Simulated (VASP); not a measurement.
SnO, 8 atoms in the cell. The structure is orthorhombic, space group Cmce (No. 64). Conventional cell: a = 5.474 Å, b = 5.476 Å, c = 10.222 Å, α = 90.00°, β = 90.00°, γ = 90.00°. Sn (site symmetry m) has 4 O at 2.25 to 2.26 Å within 3.0 Å. Within 3.0 Å of O (site symmetry 2) lie 4 Sn at 2.25 to 2.26 Å and 4 O at 2.74 Å. 

* Program: VASP 6.6.1
* Task: single point
* Functional: PBE
* Potentials or basis: VASP PAW PBE potentials, release 64 (Sn_d, O)
* Cutoff: 520 eV
* k mesh: 2 × 2 × 1
* Occupations: gaussian, width 0.02 eV
* Spin: no spin polarisation
* Dipole correction: no
* Further INCAR settings: ALGO = Normal; EDIFF = 1e-06; NBANDS = 50

Potentials or basis: VASP PAW PBE potentials, release 64 (Sn_d, O).

Command:

```sh
$ cat potpaw_PBE.64/Sn_d/POTCAR potpaw_PBE.64/O/POTCAR > POTCAR
$ mpirun -np 1 vasp_std > vasp.out
```

Hardware: 1 thread of Intel(R) Xeon(R) Platinum 8488C (Sapphire Rapids), with other jobs on the host.

Question: How long does it take, and how much memory?

Answer: Wall time 40 s on 1 thread of Intel(R) Xeon(R) Platinum 8488C (Sapphire Rapids) (shared host), peak memory 0.25 GiB. Counts: scf iterations 16, k points 3.
